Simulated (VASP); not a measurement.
# Ca3Zn6As6CO in VASP: further runs

The runs below take Ca3Zn6As6CO through single point, with LDA.

Program: VASP 6.6.1. These are calculated values, not measurements. Logs are shortened: lines on timing, memory, paths and dates and some standing lists are left out, and cuts for length are marked.

### Step 1. The cell of the first run

The cell holds a slab with vacuum, 17 atoms: a = 7.186 Å, b = 7.007 Å, c = 17.149 Å, α = 90.00°, β = 90.00°, γ = 90.00°.

### Step 2. Single point, LDA

INCAR

```
SYSTEM = Ca3Zn6As6CO
ALGO = Normal
EDIFF = 1E-6
ENCUT = 520
GGA = CA
GGA_COMPAT = .False.
ISIF = 2
ISMEAR = -1
LASPH = .True.
LCHARG = .False.
LREAL = Auto
LWAVE = .False.
NBANDS = 115
NELM = 120
NELMDL = -8
PREC = Accurate
SIGMA = 0.1
```

KPOINTS

```
k-points
0
Gamma
  2 2 1
  0 0 0
```

POSCAR

```
Ca3Zn6As6CO
1.0
    7.1855040000      0.0000000000      0.0000000000
    0.0000000000      7.0073420000      0.0000000000
    0.0000000000      0.0000000000     17.1485520000
Ca Zn As C O
3 6 6 1 1
Direct
    0.0000000000      0.0000000000      0.0583139614
    0.5041678357      0.0041385164      0.1727551108
    1.0019060598     -0.0079916179      0.2932200923
    0.3333377867      0.3695267050      0.0583139614
    0.6666616566      0.6304673013      0.0583139614
    0.8217934330      0.3756631259      0.1775601812
    0.1945166268      0.6511313420      0.1837123041
    0.3555770062      0.4032770200      0.2782917182
    0.6722005861      0.6056219320      0.2757142411
    0.3333377867      0.7395100739      0.0583139614
    0.6666616566      0.2604839324      0.0583139614
    0.8578103916      0.7541804011      0.1783474197
    0.1507618672      0.2745263468      0.1659032203
    0.3585969752      0.7297346126      0.3117406064
    0.6683734363      0.2648793223      0.3141373103
    0.7479920685      0.7780125474      0.3829244592
    0.7456540279      0.7267948389      0.4455944735
```

Potentials or basis: VASP PAW LDA potentials, release 64 (Ca_sv, Zn, As_d, C, O).

Command:

```
> cat potpaw_LDA.64/Ca_sv/POTCAR potpaw_LDA.64/Zn/POTCAR potpaw_LDA.64/As_d/POTCAR potpaw_LDA.64/C/POTCAR potpaw_LDA.64/O/POTCAR > POTCAR
> mpirun -np 1 vasp_std > vasp.out
```

OUTCAR:

```text
SYSTEM = Ca3Zn6As6CO
   EDIFF = 1E-6
   ENCUT = 520
   GGA = CA
   ISIF = 2
   ISMEAR = -1
   LASPH = .True.
   LREAL = Auto
   NELM = 120
   NELMDL = -8
   PREC = Accurate

 ion  position               nearest neighbor table
   1  0.000  0.000  0.058-  12 2.87  13 2.88  11 3.01  10 3.01
   2  0.504  0.004  0.173-  11 2.91  10 2.97
   3  0.002  0.992  0.293-  12 2.78
   4  0.333  0.370  0.058-  13 2.36  11 2.51  10 2.59   5 3.01
   5  0.667  0.630  0.058-  10 2.51  11 2.59  12 2.62   6 2.93   4 3.01
   6  0.822  0.376  0.178-  11 2.46  13 2.48   9 2.57  12 2.67  15 2.70   5 2.93
   7  0.195  0.651  0.184-  10 2.45  12 2.53  14 2.55   8 2.64  13 2.68
   8  0.356  0.403  0.278-  14 2.36  15 2.52  13 2.59   7 2.64   9 2.68
   9  0.672  0.606  0.276-  16 2.27  12 2.38  15 2.48  14 2.49   6 2.57   8 2.68
  10  0.333  0.740  0.058-   7 2.45   5 2.51   4 2.59   2 2.97   1 3.01
  11  0.667  0.260  0.058-   6 2.46   4 2.51   5 2.59   2 2.91   1 3.01
  12  0.858  0.754  0.178-   9 2.38   7 2.53   5 2.62   6 2.67   3 2.78   1 2.87
  13  0.151  0.275  0.166-   4 2.36   6 2.48   8 2.59   7 2.68   1 2.88
  14  0.359  0.730  0.312-   8 2.36   9 2.49   7 2.55
  15  0.668  0.265  0.314-   9 2.48   8 2.52   6 2.70
  16  0.748  0.778  0.383-  17 1.13   9 2.27
  17  0.746  0.727  0.446-  16 1.13

  LATTYP: Found a simple orthorhombic cell.
 ALAT       =     7.0073420000
 B/A-ratio  =     1.0254250470
 C/A-ratio  =     2.4472263520

  Lattice vectors:

 A1 = (   0.0000000000,  -7.0073420000,   0.0000000000)
 A2 = (   7.1855040000,   0.0000000000,   0.0000000000)
 A3 = (   0.0000000000,   0.0000000000,  17.1485520000)

Analysis of symmetry for initial positions (statically):
=====================================================================
 Subroutine PRICEL returns:
 Original cell was already a primitive cell.

 Routine SETGRP: Setting up the symmetry group for a
 simple orthorhombic supercell.

 Subroutine GETGRP returns: Found  1 space group operations
 (whereof  1 operations were pure point group operations)
 out of a pool of  8 trial point group operations.

The static configuration has the point symmetry C_1 .

Analysis of symmetry for dynamics (positions and initial velocities):
=====================================================================
 Subroutine PRICEL returns:
 Original cell was already a primitive cell.

 Routine SETGRP: Setting up the symmetry group for a
 simple orthorhombic supercell.

[... 117 lines left out ...]
   IBRION =     -1    ionic relax: 0-MD 1-quasi-New 2-CG
   NFREE  =      0    steps in history (QN), initial steepest desc. (CG)
   ISIF   =      2    stress and relaxation
   ISYM   =      2    0-nonsym 1-usesym 2-fastsym
   POTIM  = 0.5000    time-step for ionic-motion
   TEBEG  =    0.0;   TEEND  =   0.0 temperature during run
   PSTRESS=    0.0 pullay stress
   NELECT =     202.0000    total number of electrons
   NUPDOWN=      -1.0000    fix difference up-down
   EMIN   =  10.00;   EMAX   =-10.00  energy-range for DOS
   EFERMI =   0.00;   METHOD = LEGACY
   ISMEAR =    -1;   SIGMA  =   0.10  broadening in eV -4-tet -1-fermi 0-gaus
   EFERMI_NEDOS =   21; number of points for ismear=-14 and -15
   IALGO  =     38    algorithm
   IMIX   =      4    mixing-type and parameters
     AMIX     =   0.40;   BMIX     =  1.00
     AMIX_MAG =   1.60;   BMIX_MAG =  1.00
  volume/ion in A,a.u.               =      50.79       342.76
  Fermi-wavevector in a.u.,A,eV,Ry     =   1.008740  1.906242 13.844698  1.017557
  Thomas-Fermi vector in A             =   2.141626
   LORBIT       =      0    0 simple, 1 ext, 2 COOP (PROOUT), +10 PAW based schemes
   GGA     = CA    functional components
   LHFCALC =     F    Hartree Fock is set to
   AEXX    =    0.0000 exact exchange contribution
   IVDW    =     0    specifies the selected vdW correction
   LEPSILON=     F    determine dielectric tensor
   LRPA    =     F    only Hartree local field effects (RPA)
 non-spin polarized calculation
  energy-cutoff  :      520.00
  volume of cell :      863.45
 maximum number of plane-waves:     23294
 NGX is ok and might be reduce to    54

 number of electron     202.0000059 magnetization

 Free energy of the ion-electron system (eV)
  ---------------------------------------------------
  ext. energy  EPLUGINS =         0.00000000
  ---------------------------------------------------
  free energy    TOTEN  =       -69.93597318 eV

  energy without entropy =      -69.88714191  energy(sigma->0) =      -69.91155755

 E-fermi :  -1.4508     XC(G=0):  -5.0256

 val. band max:       -1.6618329751   @ k =   0.0000   0.0000   0.0000
 cond. band min:      -1.1334894016   @ k =   0.0000   0.0000   0.0000
 fundamental gap:      0.5283435735
 Fermi energy:        -1.4507921216

 k-point     1 :       0.0000    0.0000    0.0000
  band No.  band energies     occupation
      1     -42.7328      2.00000
      2     -42.7152      2.00000
      3     -41.8760      2.00000
      4     -36.8661      2.00000
      5     -36.8504      2.00000
      6     -36.8358      2.00000
[... 453 lines left out ...]
    112       1.1759      0.00000
    113       1.3346      0.00000
 [bands above 113 left out]

------------------------ aborting loop because EDIFF is reached ----------------------------------------

  FORCE on cell =-STRESS in cart. coord.  units (eV):
  Direction    XX          YY          ZZ          XY          YZ          ZX
  --------------------------------------------------------------------------------------
  -------------------------------------------------------------------------------------
  Total      -12.5798381    -11.4726362     -0.5608798      3.9114963     -0.2995400     -1.6109405
  in kB      -23.3425142    -21.2880460     -1.0407402      7.2579756     -0.5558113     -2.9891800
  external PRESSURE =     -15.2237668 kB  Pullay stress =       0.0000000 kB

 VOLUME and BASIS-vectors are now :
 -----------------------------------------------------------------------------
  energy-cutoff  :      520.00
  volume of cell :      863.45
      direct lattice vectors                 reciprocal lattice vectors
     7.185504000  0.000000000  0.000000000     0.139169083  0.000000000  0.000000000
     0.000000000  7.007342000  0.000000000     0.000000000  0.142707463  0.000000000
     0.000000000  0.000000000 17.148552000     0.000000000  0.000000000  0.058313961

 POSITION                                       TOTAL-FORCE (eV/Angst)
 -----------------------------------------------------------------------------------
      0.00000      0.00000      1.00000         0.015546      0.030084      0.186460
      3.62270      0.02900      2.96250        -0.072490      0.055639      0.399098
      0.01370      6.95134      5.02830        -0.027918      0.271624     -0.047176
      2.39520      2.58940      1.00000         1.059340      0.911987      0.294015
      4.79030      4.41790      1.00000        -0.682606     -0.724654      0.835234
      5.90500      2.63240      3.04490        -0.239265     -0.481540      0.235459
[... 9 lines left out ...]
      5.37470      5.45180      6.56660         0.411865      0.342063     -1.896034
      5.35790      5.09290      7.64130        -0.187610     -0.338939      1.891955
 -----------------------------------------------------------------------------------
    total drift:                                0.008801     -0.000635      0.002687

  FREE ENERGIE OF THE ION-ELECTRON SYSTEM (eV)
  ---------------------------------------------------
  free  energy   TOTEN  =       -69.9359731791 eV

  energy  without entropy=      -69.8871419112  energy(sigma->0) =      -69.91155755
```

stdout:

```text
POSCAR found type information on POSCAR CaZnAsC O
 POSCAR found :  5 types and      17 ions
 scaLAPACK will be used
 LDA part: xc-table for (Slater(with rela. corr.)+CA(PZ))
 , standard interpolation
 POSCAR, INCAR and KPOINTS ok, starting setup
 FFT: planning ... GRIDC
 FFT: planning ... GRID_SOFT
 FFT: planning ... GRID
 WAVECAR not read
 entering main loop
```

Run time: 23 min. Hardware: 1 thread of AMD EPYC 7R43 (Zen 3), shared host; peak memory 0.74 GiB.

What came out:

* Free energy: -69.9360 eV
* Largest force: 1.970 eV/Å
* Band gap on the k mesh: 0.53 eV

Forces on the atoms (eV/Å):
```
Ca   0.016  0.030  0.186
Ca  -0.072  0.056  0.399
Ca  -0.028  0.272 -0.047
Zn   1.059  0.912  0.294
Zn  -0.683 -0.725  0.835
Zn  -0.239 -0.482  0.235
Zn   0.142  0.126  0.025
Zn   0.474 -0.564 -0.206
Zn  -0.386 -0.033  0.507
As   0.261 -0.474 -0.580
As  -0.071  0.792 -0.610
As  -0.005 -0.089 -0.903
As  -0.191 -0.485  0.904
As  -0.468  0.502 -0.308
As  -0.033  0.160 -0.728
C    0.412  0.342 -1.896
O   -0.188 -0.339  1.892
```

Caveat: the k points lie up to 0.45 Å⁻¹ apart; there is no dipole correction, which matters where the two faces differ.

### Step 3. Single point, LDA

INCAR

```
SYSTEM = Ca3Zn6As6CO
PREC     = Accurate       ! precision mode
ENCUT    = 520            ! plane-wave cutoff, eV
EDIFF    = 1E-7           ! SCF threshold, eV
ISMEAR   = -1             ! smearing method
SIGMA    = 0.1            ! smearing width, eV
LREAL    = Auto         
LASPH    = .True.         ! aspherical terms in the spheres
NELM     = 80             ! most SCF steps
ALGO     = Normal         ! electronic algorithm
ISIF     = 2              ! what is computed and relaxed
LWAVE    = .False.        ! write WAVECAR
LCHARG   = .True.         ! write CHGCAR
GGA      = CA             ! functional
LELF     = .True.         ! ELF
LVHAR    = .True.       
NBANDS   = 85             ! bands
```

KPOINTS

```
regular mesh
0
Gamma
  2 2 1
  0 0 0
```

POSCAR

```
Ca3Zn6As6CO
1.0
    7.1855040000      0.0000000000      0.0000000000
    0.0000000000      7.0073420000      0.0000000000
    0.0000000000      0.0000000000     17.1485520000
Ca Zn As C O
3 6 6 1 1
Direct
    0.0000000000      0.0000000000      0.0583139614
    0.4909885236      0.0033536254      0.1833332634
    0.9902158568     -0.0099467102      0.3012382620
    0.3333377867      0.3695267050      0.0583139614
    0.6666616566      0.6304673013      0.0583139614
    0.7978285170      0.3430687413      0.1863714207
    0.2008627370      0.6487623981      0.1793912396
    0.3481453771      0.3977970534      0.2807292417
    0.6544008604      0.6118439774      0.2788340380
    0.3333377867      0.7395100739      0.0583139614
    0.6666616566      0.2604839324      0.0583139614
    0.8557506892      0.7420217252      0.1675476740
    0.1381392314      0.2662493139      0.1708190872
    0.3554935047      0.7469023205      0.3098920539
    0.6692780353      0.2707874113      0.3195780029
    0.7581235777      0.7525963482      0.3898463264
    0.7183490539      0.7714908163      0.4536243060
```

Potentials or basis: VASP PAW LDA potentials, release 64 (Ca_sv, Zn, As, C, O).

Command:

```
> cat potpaw_LDA.64/Ca_sv/POTCAR potpaw_LDA.64/Zn/POTCAR potpaw_LDA.64/As/POTCAR potpaw_LDA.64/C/POTCAR potpaw_LDA.64/O/POTCAR > POTCAR
> mpirun -np 1 vasp_std > vasp.out
```

Wall time 12 min (1 thread of AMD EPYC 7R13 (Zen 3), shared host); peak memory 0.7 GiB.

The run converged. Its results:

- Free energy: -70.0168 eV
- Largest force: 1.556 eV/Å
- Band gap on the k mesh: 0.39 eV

Forces in eV/Å, atoms in the order of the input:
```
Ca   0.019  0.085  0.136
Ca   0.117  0.088 -0.233
Ca   0.047 -0.125 -0.749
Zn   0.765  0.724  0.662
Zn  -0.810 -0.824  0.667
Zn   0.046  0.014 -0.065
Zn  -0.263 -0.043  0.414
Zn   0.326 -0.018 -0.189
Zn   0.498  0.124  0.035
As   0.455 -0.406 -0.834
As  -0.306  0.581 -0.310
As  -0.036 -0.003  0.802
As   0.247 -0.081  0.729
As  -0.745 -0.269 -0.218
As  -0.368  0.135 -0.546
C    0.287  0.078 -1.527
O   -0.280 -0.061  1.226
```

Levels at points of the mesh, in eV from the valence-band top:
```csv
k point,band 68,band 69,band 70,band 71,band 72,band 73,band 74,band 75
"(0.00, 0.00, 0.00)",-1.09,-0.74,-0.64,0.00,0.39,0.82,1.05,1.42
"(0.50, 0.00, 0.00)",-0.99,-0.96,-0.87,-0.60,0.48,0.91,1.15,1.26
"(0.00, 0.50, 0.00)",-1.05,-0.85,-0.56,-0.49,0.48,0.58,0.94,1.29
"(0.50, 0.50, 0.00)",-1.06,-0.85,-0.78,-0.68,0.45,0.73,0.97,1.10
```

Caveat: the k points lie up to 0.45 Å⁻¹ apart; there is no dipole correction, which matters where the two faces differ.

### Step 4. Single point, LDA

Changes to INCAR since step 3:

```diff
@@ -3,3 +3,3 @@
 ENCUT    = 520            ! plane-wave cutoff, eV
-EDIFF    = 1E-7           ! SCF threshold, eV
+EDIFF    = 1E-6           ! SCF threshold, eV
 ISMEAR   = -1             ! smearing method
@@ -13,3 +13,2 @@
 LCHARG   = .True.         ! write CHGCAR
-GGA      = CA             ! functional
 LELF     = .True.         ! ELF
```

KPOINTS

```
Automatic mesh
0
Gamma
  2 2 1
  0 0 0
```

POSCAR

```
Ca3Zn6As6CO
1.0
    7.1855040000      0.0000000000      0.0000000000
    0.0000000000      7.0073420000      0.0000000000
    0.0000000000      0.0000000000     17.1485520000
Ca Zn As C O
3 6 6 1 1
Direct
    0.0000000000      0.0000000000      0.0583139614
    0.5112515420      0.0169536466      0.1724285526
    0.9883509911     -0.0306250216      0.2891031266
    0.3333377867      0.3695267050      0.0583139614
    0.6666616566      0.6304673013      0.0583139614
    0.7907865614      0.3313381879      0.1942846253
    0.1679631658      0.6761051480      0.1780383557
    0.3138262814      0.4124816514      0.2727985430
    0.6613453976      0.6078196269      0.2813182128
    0.3333377867      0.7395100739      0.0583139614
    0.6666616566      0.2604839324      0.0583139614
    0.8267756862      0.7322319932      0.1694312150
    0.1453481899      0.2369942840      0.1767204601
    0.3343398041      0.7541946718      0.3031626227
    0.6475259077      0.2570446826      0.3191581423
    0.7575669014      0.7401094452      0.3727836613
    0.7926096764      0.7951659845      0.4326954252
```

Command:

```
> cat potpaw_LDA.64/Ca_sv/POTCAR potpaw_LDA.64/Zn/POTCAR potpaw_LDA.64/As/POTCAR potpaw_LDA.64/C/POTCAR potpaw_LDA.64/O/POTCAR > POTCAR
> mpirun -np 1 vasp_std > vasp.out
```

It took 12 min on 1 thread of AMD EPYC 7R13 (Zen 3), shared host; peak memory 0.69 GiB.

Results (log left out):

| Item | Value |
| --- | --- |
| Free energy | -69.7004 eV |
| Largest force | 3.279 eV/Å |
| Band gap on the k mesh | 0.52 eV (least direct gap 0.67 eV) |

Forces on the atoms (eV/Å):
```
Ca  -0.015 -0.032  0.216
Ca  -0.667 -0.462  0.369
Ca   0.037  0.472 -0.097
Zn   0.551  0.756  0.877
Zn  -1.133 -1.112  0.288
Zn   0.400  0.022 -0.533
Zn   0.317 -0.174  0.047
Zn   0.973  0.105  0.196
Zn  -0.818 -0.369  0.116
As   0.056 -0.618 -0.747
As  -0.011  0.866 -0.378
As   0.923  0.455  0.159
As  -0.350  0.246 -0.241
As   0.062 -0.517 -0.103
As  -0.337  0.374 -0.501
C   -0.556 -1.003 -2.741
O    0.570  0.990  3.073
```

Levels at points of the mesh, in eV from the valence-band top:
```tsv
k point	band 69	band 70	band 71	band 72	band 73	band 74
(0.00, 0.00, 0.00)	-0.55	-0.46	0.00	0.67	0.86	1.15
(0.50, 0.00, 0.00)	-0.76	-0.67	-0.43	0.61	0.92	1.17
(0.00, 0.50, 0.00)	-0.77	-0.41	-0.31	0.57	0.74	1.05
(0.50, 0.50, 0.00)	-0.77	-0.59	-0.50	0.52	0.83	0.91
```

Caveat: the k points lie up to 0.45 Å⁻¹ apart; the atoms stand as in a frame of molecular dynamics; there is no dipole correction, which matters where the two faces differ.

### Step 5. Summary

| potentials or basis | cell | gap on the mesh (eV) | largest force (eV/Å) |
| --- | --- | --- | --- |
| VASP PAW LDA potentials, release 64 (Ca_sv, Zn, As_d, C, O) | as given, atomic positions A | 0.53 | 1.97 |
| VASP PAW LDA potentials, release 64 (Ca_sv, Zn, As, C, O) | as given, atomic positions B | 0.39 | 1.56 |
| VASP PAW LDA potentials, release 64 (Ca_sv, Zn, As, C, O) | as given, atomic positions C | 0.52 | 3.28 |

Alike in all rows: task single point; level LDA; no spin polarisation; k mesh 2 × 2 × 1; cutoff (eV) 520; smearing fermi-dirac 0.1 eV.

Caveats: all runs use coarse meshes; there is no dipole correction, which matters where the two faces differ; the atoms stand as in a frame of molecular dynamics (at least some runs).

Absolute energies hang on the potentials; compare differences alone.
